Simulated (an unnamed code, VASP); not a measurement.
## Two plane-wave programs on AlSn4

File INCAR:

```
SYSTEM = AlSn4
PREC = Accurate ; ENCUT = 600
EDIFF = 1E-6 ; ISMEAR = 0
SIGMA = 0.1 ; LREAL = .False.
LASPH = .True. ; NELM = 80
ALGO = Normal ; ISIF = 3
LWAVE = .False. ; LCHARG = .False.
GGA = PE ; IBRION = 2
NSW = 90 ; EDIFFG = -0.04
```

Contents of KPOINTS:

```
Automatic mesh
0
Gamma
  4 4 4
  0 0 0
```

The input POSCAR:

```
AlSn4
1.0
    4.8494660200      0.0000000000      0.0000000000
    0.0000000000      4.8494660200      0.0000000000
    0.0000000000      0.0000000000      4.8494660200
Al Sn
1 4
Direct
    0.5000000000      0.5000000000      0.5000000000
    0.0000000000      0.5000000000      0.5000000000
    0.5000000000      0.5000000000      0.0000000000
    0.5000000000      0.0000000000      0.5000000000
    0.0000000000      0.0000000000      0.0000000000
```

Input for the unnamed code:

```yaml
crystal:
  lattice:
    - [4.84946602, 0.0, 0.0]
    - [0.0, 4.84946602, 0.0]
    - [0.0, 0.0, 4.84946602]
  atoms:
    - { symbol: Al, position: [0.5, 0.5, 0.5] }
    - { symbol: Sn, position: [0.0, 0.5, 0.5] }
    - { symbol: Sn, position: [0.5, 0.5, 0.0] }
    - { symbol: Sn, position: [0.5, 0.0, 0.5] }
    - { symbol: Sn, position: [0.0, 0.0, 0.0] }
basis:
  ecutwfc: 420
kpoints:
  mp_grid: { grid: [4, 4, 4] }
hamiltonian:
  xc: pbe
scf:
  occupations: { method: gaussian, width: 0.1 }
  lower_state_search: "off"
output:
  forces: true
  stress: true
  eigenvalues: true
relax:
  adjacent_minimum: "off"
  f_tol: 0.04
  max_steps: 70
  cell: { stress_tol: 0.4 }
```

Change from the starting cell: species swapped into the Fe4N type (Pm-3m, No. 221).

Alike in both runs: task relaxation of cell and atoms; functional PBE; k mesh 4 × 4 × 4; occupations gaussian, width 0.1 eV; no spin polarisation.

|  | VASP | unnamed code |
| --- | --- | --- |
| version | VASP 6.6.1 | unnamed code |
| potentials or method | VASP PAW PBE potentials, release 64 (Al, Sn_d), cutoff 600 eV | scalar-relativistic, plane waves, PAW |
| valence electrons in the cell | 59 | 59 |

The unnamed code gave:

```
gap on the k mesh at the Fermi level, each at its own relaxed structure (eV)  : none
relaxed volume (Å³/atom)                                                      : 30.27
relaxed length of the cell vector where the two differ most in proportion (Å) : 5.329
```

Q: Which values does VASP return?

A: gap on the k mesh at the Fermi level, each at its own relaxed structure (eV): none; relaxed volume (Å³/atom): 30.10; relaxed length of the cell vector where the two differ most in proportion (Å): 5.319.

A gap of «none» marks a metal or a gap that the smearing closes.

Noted on VASP's run: the volume moved by over 15 %.

How long it took:

|  | unnamed code | VASP |
| --- | --- | --- |
| wall time | 16 s | not given |
| run on | 1 thread | 1 core |
| processor | Intel Xeon at 2.6 GHz (Ice Lake) | Intel Xeon 6975P-C (Granite Rapids) |
| launch command | `dft run input.yaml --threads 1 --pin off --max-ram 2560MiB --backend cpu --events-out ev --progress --plain --runs-dir out` | `mpirun -np 1 vasp_std > vasp.out` |

Each time is that of a single run on a shared host, so it is rough. The unnamed code's time covers its whole relaxation, of 7 steps. The unnamed code was a development build.
